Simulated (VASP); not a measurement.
# SiB6 (F-43m) in VASP: single point with PBE

Aim: the single point of SiB6 with PBE.

Program: VASP 6.6.1. These are calculated values, not measurements. Logs are shortened: lines on timing, memory, paths and dates and some standing lists are left out, and cuts for length are marked.

### 1 The cell of the first run

Symmetry: F-43m, No. 216, cubic system. Conventional cell: a = 6.913 Å, b = 6.913 Å, c = 6.913 Å, α = 90.00°, β = 90.00°, γ = 90.00°. Si (site symmetry -43m) has 4 B at 1.95 Å within 2.6 Å. Within 3.9 Å of B (site symmetry -43m) lie 16 B at 2.98 to 2.99 Å and 4 Si at 2.99 Å. Within 2.3 Å of B (site symmetry 3m) lie 3 B at 1.70 Å and 1 Si at 1.95 Å. B (site symmetry -43m) has 16 B at 2.82 to 2.99 Å and 6 Si at 3.46 Å within 3.7 Å.

The cell was generated, and may not be a known phase.

### 2 Single point, PBE

File INCAR:

```
SYSTEM = SiB6
PREC = Accurate ; ENCUT = 500
EDIFF = 1E-6 ; ISMEAR = 0
SIGMA = 0.1 ; LREAL = .False.
LASPH = .True. ; NELM = 120
ALGO = Normal ; ISIF = 2
LWAVE = .False. ; LCHARG = .True.
GGA = PE ; LELF = .True.
LVHAR = .True. ; NBANDS = 20
GGA_COMPAT = .False.
```

File KPOINTS:

```
regular mesh
0
Gamma
  6 6 6
  0 0 0
```

File POSCAR:

```
SiB6
1.0
    0.0000000000      3.4563193956      3.4563193956
    3.4563193956      0.0000000000      3.4563193956
    3.4563193956      3.4563193956      0.0000000000
Si B
1 6
Direct
    0.5000000000      0.5000000000      0.5000000000
    0.7500000000      0.7500000000      0.7500000000
    0.3371100986      0.3371100986      0.3371100986
    0.3371100986      0.3371100986     -0.0113302959
    0.3371100986     -0.0113302959      0.3371100986
   -0.0113302959      0.3371100986      0.3371100986
    0.0000000000      0.0000000000      0.0000000000
```

Potentials or basis: VASP PAW PBE potentials, release 64 (Si, B).

The run is started by

```bash
> cat potpaw_PBE.64/Si/POTCAR potpaw_PBE.64/B/POTCAR > POTCAR
> mpirun -np 1 vasp_std > vasp.out
```

OUTCAR:

```text
SYSTEM = SiB6
   PREC = Accurate
   ENCUT = 500
   EDIFF = 1E-6
   ISMEAR = 0
   LREAL = .False.
   LASPH = .True.
   NELM = 120
   ISIF = 2
   GGA = PE

 ion  position               nearest neighbor table
   1  0.500  0.500  0.500-   4 1.95   5 1.95   6 1.95   3 1.95
   2  0.750  0.750  0.750-
   3  0.337  0.337  0.337-   4 1.70   5 1.70   6 1.70   1 1.95
   4  0.337  0.337  0.989-   3 1.70   5 1.70   6 1.70   1 1.95
   5  0.337  0.989  0.337-   3 1.70   4 1.70   6 1.70   1 1.95
   6  0.989  0.337  0.337-   3 1.70   4 1.70   5 1.70   1 1.95
   7  0.000  0.000  0.000-

  LATTYP: Found a face centered cubic cell.
 ALAT       =     6.9126387912

  Lattice vectors:

 A1 = (   0.0000000000,   3.4563193956,   3.4563193956)
 A2 = (   3.4563193956,   0.0000000000,   3.4563193956)
 A3 = (   3.4563193956,   3.4563193956,   0.0000000000)

Analysis of symmetry for initial positions (statically):
=====================================================================
 Subroutine PRICEL returns:
 Original cell was already a primitive cell.

 Routine SETGRP: Setting up the symmetry group for a
 face centered cubic supercell.

 Subroutine GETGRP returns: Found 24 space group operations
 (whereof 24 operations were pure point group operations)
 out of a pool of 48 trial point group operations.

The static configuration has the point symmetry T_d .

Analysis of symmetry for dynamics (positions and initial velocities):
=====================================================================
 Subroutine PRICEL returns:
 Original cell was already a primitive cell.

 Routine SETGRP: Setting up the symmetry group for a
 face centered cubic supercell.

 Subroutine GETGRP returns: Found 24 space group operations
 (whereof 24 operations were pure point group operations)
 out of a pool of 48 trial point group operations.

The dynamic configuration has the point symmetry T_d .

 Subroutine INISYM returns: Found 24 space group operations
 (whereof 24 operations are pure point group operations),
 and found     1 'primitive' translations

----------------------------------------------------------------------------------------

                                     Primitive cell

  volume of cell :      82.5794

  direct lattice vectors                    reciprocal lattice vectors
     0.000000000  3.456319396  3.456319396    -0.144662557  0.144662557  0.144662557
     3.456319396  0.000000000  3.456319396     0.144662557 -0.144662557  0.144662557
     3.456319396  3.456319396  0.000000000     0.144662557  0.144662557 -0.144662557

  length of vectors
     4.887973765  4.887973765  4.887973765     0.250562898  0.250562898  0.250562898

  position of ions in fractional coordinates (direct lattice)
     0.500000000  0.500000000  0.500000000
     0.750000000  0.750000000  0.750000000
     0.337110099  0.337110099  0.337110099
     0.337110099  0.337110099  0.988669704
     0.337110099  0.988669704  0.337110099
     0.988669704  0.337110099  0.337110099
     0.000000000  0.000000000  0.000000000

  ion indices of the primitive-cell ions
   primitive index   ion index
                 1           1
                 2           2
                 3           3
                 4           4
                 5           5
                 6           6
                 7           7

----------------------------------------------------------------------------------------

 KPOINTS: regular mesh

Automatic generation of k-mesh.
 Grid dimensions read from file:
 generate k-points for:    6    6    6

 Generating k-lattice:

  Cartesian coordinates                     Fractional coordinates (reciprocal lattice)
    -0.024110426  0.024110426  0.024110426     0.166666667  0.000000000  0.000000000
     0.024110426 -0.024110426  0.024110426     0.000000000  0.166666667  0.000000000
     0.024110426  0.024110426 -0.024110426     0.000000000  0.000000000  0.166666667

  Length of vectors
     0.041760483  0.041760483  0.041760483

  Shift w.r.t. Gamma in fractional coordinates (k-lattice)
     0.000000000  0.000000000  0.000000000

 Subroutine IBZKPT returns following result:
 ===========================================

 Found     16 irreducible k-points:

 Following reciprocal coordinates:
            Coordinates               Weight
  0.000000  0.000000  0.000000      1.000000
  0.166667  0.000000  0.000000      8.000000
  0.333333  0.000000  0.000000      8.000000
  0.500000  0.000000  0.000000      4.000000
  0.166667  0.166667  0.000000      6.000000
  0.333333  0.166667  0.000000     24.000000
[... 8 lines left out ...]
 -0.333333  0.333333  0.166667     24.000000
 -0.333333  0.500000  0.166667     12.000000
   k-points           NKPTS =     16   k-points in BZ     NKDIM =     16   number of bands    NBANDS=     20
   number of dos      NEDOS =    301   number of ions     NIONS =      7
   total plane-waves  NPLWV =  46656
   dimension x,y,z NGX =    36 NGY =   36 NGZ =   36
   dimension x,y,z NGXF=    72 NGYF=   72 NGZF=   72
   ions per type =               1   6
   NGX,Y,Z   is equivalent  to a cutoff of  12.24, 12.24, 12.24 a.u.
   NGXF,Y,Z  is equivalent  to a cutoff of  24.49, 24.49, 24.49 a.u.
 SYSTEM =  SiB6
   PREC   = accura    normal or accurate (medium, high low for compatibility)
   ISTART =      0    job   : 0-new  1-cont  2-samecut
   ICHARG =      2    charge: 1-file 2-atom 10-const
   ISPIN  =      1    spin polarized calculation?
   LNONCOLLINEAR =      F non collinear calculations
   LSORBIT =      F    spin-orbit coupling
   LASPH  =      T    aspherical Exc in radial PAW
   ENCUT  =  500.0 eV  36.75 Ry    6.06 a.u.   8.91  8.91  8.91*2*pi/ulx,y,z
   NELM   =    120;   NELMIN=  2; NELMDL= -5     # of ELM steps
   EDIFF  = 0.1E-05   stopping-criterion for ELM
   LREAL  =      F    real-space projection
   EDIFFG = 0.1E-04   stopping-criterion for IOM
   NSW    =      0    number of steps for IOM
   IBRION =     -1    ionic relax: 0-MD 1-quasi-New 2-CG
   NFREE  =      0    steps in history (QN), initial steepest desc. (CG)
   ISIF   =      2    stress and relaxation
   ISYM   =      2    0-nonsym 1-usesym 2-fastsym
   POTIM  = 0.5000    time-step for ionic-motion
   TEBEG  =    0.0;   TEEND  =   0.0 temperature during run
   PSTRESS=    0.0 pullay stress
   NELECT =      22.0000    total number of electrons
   NUPDOWN=      -1.0000    fix difference up-down
   EMIN   =  10.00;   EMAX   =-10.00  energy-range for DOS
   EFERMI =   0.00;   METHOD = LEGACY
   ISMEAR =     0;   SIGMA  =   0.10  broadening in eV -4-tet -1-fermi 0-gaus
   EFERMI_NEDOS =   21; number of points for ismear=-14 and -15
   IALGO  =     38    algorithm
   IMIX   =      4    mixing-type and parameters
     AMIX     =   0.40;   BMIX     =  1.00
     AMIX_MAG =   1.60;   BMIX_MAG =  1.00
  volume/ion in A,a.u.               =      11.80        79.61
  Fermi-wavevector in a.u.,A,eV,Ry     =   1.053396  1.990631 15.097625  1.109644
  Thomas-Fermi vector in A             =   2.188516
   LORBIT       =      0    0 simple, 1 ext, 2 COOP (PROOUT), +10 PAW based schemes
   GGA     = PE    functional components
   LHFCALC =     F    Hartree Fock is set to
   AEXX    =    0.0000 exact exchange contribution
   IVDW    =     0    specifies the selected vdW correction
   LEPSILON=     F    determine dielectric tensor
   LRPA    =     F    only Hartree local field effects (RPA)
 non-spin polarized calculation
 Gauss-broadening in eV      SIGMA  =   0.10
  energy-cutoff  :      500.00
  volume of cell :       82.58
 maximum number of plane-waves:      2126
   NGX = 17   NGY = 17   NGZ = 17

 number of electron      22.0000002 magnetization

 Free energy of the ion-electron system (eV)
  ---------------------------------------------------
  ext. energy  EPLUGINS =         0.00000000
  ---------------------------------------------------
  free energy    TOTEN  =       -33.43331787 eV

  energy without entropy =      -33.41201963  energy(sigma->0) =      -33.42266875

 E-fermi :   3.5682     XC(G=0): -10.1446

 val. band max:        3.5397382816   @ k =   0.5000   0.1667   0.0000
 cond. band min:       3.5991043810   @ k =   0.3333   0.1667   0.0000
 fundamental gap:      0.0593660994
 Fermi energy:         3.5681943539

 k-point     1 :       0.0000    0.0000    0.0000
  band No.  band energies     occupation
      1      -9.6448      2.00000
      2      -5.4264      2.00000
      3      -1.0413      2.00000
      4      -1.0413      2.00000
      5      -1.0413      2.00000
      6      -0.8608      2.00000
[... 12 lines left out ...]
     19      11.8666      0.00000
     20      13.2377      0.00000

 k-point     2 :       0.1667    0.0000    0.0000
  band No.  band energies     occupation
      1      -9.5350      2.00000
      2      -5.5424      2.00000
      3      -2.1868      2.00000
      4      -1.2708      2.00000
      5      -1.2708      2.00000
      6      -0.5973      2.00000
[... 12 lines left out ...]
     19      11.5433      0.00000
     20      11.5442      0.00000

 k-point     3 :       0.3333    0.0000    0.0000
  band No.  band energies     occupation
      1      -9.2819      2.00000
      2      -5.8064      2.00000
      3      -3.3111      2.00000
      4      -1.5308      2.00000
      5      -1.5308      2.00000
      6      -0.1798      2.00000
[... 12 lines left out ...]
     19      10.3322      0.00000
     20      10.3322      0.00000

 k-point     4 :       0.5000    0.0000    0.0000
  band No.  band energies     occupation
      1      -9.1314      2.00000
      2      -5.9686      2.00000
      3      -3.7096      2.00000
      4      -1.6174      2.00000
      5      -1.6174      2.00000
      6      -0.3349      2.00000
[... 245 lines left out ...]
 k-point    15 :      -0.3333    0.3333    0.1667
  band No.  band energies     occupation
      1      -9.0144      2.00000
      2      -5.7632      2.00000
      3      -4.1158      2.00000
      4      -3.0060      2.00000
      5      -1.1713      2.00000
      6      -0.6511      2.00000
[... 12 lines left out ...]
     19       8.9976      0.00000
     20       9.6622      0.00000

 k-point    16 :      -0.3333    0.5000    0.1667
  band No.  band energies     occupation
      1      -8.9739      2.00000
      2      -5.7553      2.00000
      3      -3.7354      2.00000
      4      -3.5963      2.00000
      5      -1.4377      2.00000
      6      -0.8770      2.00000
[... 12 lines left out ...]
     19       9.0122      0.00000
     20       9.5769      0.00000

------------------------ aborting loop because EDIFF is reached ----------------------------------------

  FORCE on cell =-STRESS in cart. coord.  units (eV):
  Direction    XX          YY          ZZ          XY          YZ          ZX
  --------------------------------------------------------------------------------------
  -------------------------------------------------------------------------------------
  Total       -0.0141758     -0.0141758     -0.0141758      0.0000000      0.0000000      0.0000000
  in kB       -0.2750333     -0.2750333     -0.2750333      0.0000000      0.0000000      0.0000000
  external PRESSURE =      -0.2750333 kB  Pullay stress =       0.0000000 kB

 VOLUME and BASIS-vectors are now :
 -----------------------------------------------------------------------------
  energy-cutoff  :      500.00
  volume of cell :       82.58
      direct lattice vectors                 reciprocal lattice vectors
     0.000000000  3.456319396  3.456319396    -0.144662557  0.144662557  0.144662557
     3.456319396  0.000000000  3.456319396     0.144662557 -0.144662557  0.144662557
     3.456319396  3.456319396  0.000000000     0.144662557  0.144662557 -0.144662557

 POSITION                                       TOTAL-FORCE (eV/Angst)
 -----------------------------------------------------------------------------------
      3.45632      3.45632      3.45632         0.000000      0.000000      0.000000
      5.18448      5.18448      5.18448         0.000000      0.000000      0.000000
      2.33032      2.33032      2.33032         0.025968      0.025968      0.025968
      4.58232      4.58232      2.33032        -0.025968     -0.025968      0.025968
      4.58232      2.33032      4.58232        -0.025968      0.025968     -0.025968
      2.33032      4.58232      4.58232         0.025968     -0.025968     -0.025968
      0.00000      0.00000      0.00000         0.000000      0.000000      0.000000
 -----------------------------------------------------------------------------------
    total drift:                                0.000000      0.000000      0.000000

  FREE ENERGIE OF THE ION-ELECTRON SYSTEM (eV)
  ---------------------------------------------------
  free  energy   TOTEN  =       -33.4333178674 eV

  energy  without entropy=      -33.4120196329  energy(sigma->0) =      -33.42266875
```

It took 17 s on 1 thread of Intel Xeon 8481C, shared host; peak memory 0.2 GiB.

What came out:

```yaml
Free_energy: -33.4333 eV
Pressure: 0.0 GPa
Largest_force: 0.045 eV/Å
Band_gap_on_the_k_mesh: zero (bands 11 and 12 overlap by 2.05 eV)
```

Forces in eV/Å, atoms in the order of the input:
```
Si   0.000  0.000  0.000
B    0.000  0.000  0.000
B    0.026  0.026  0.026
B   -0.026 -0.026  0.026
B   -0.026  0.026 -0.026
B    0.026 -0.026 -0.026
B    0.000  0.000  0.000
```

The gap in the log of VASP goes by the Fermi energy; the results here count the filled bands.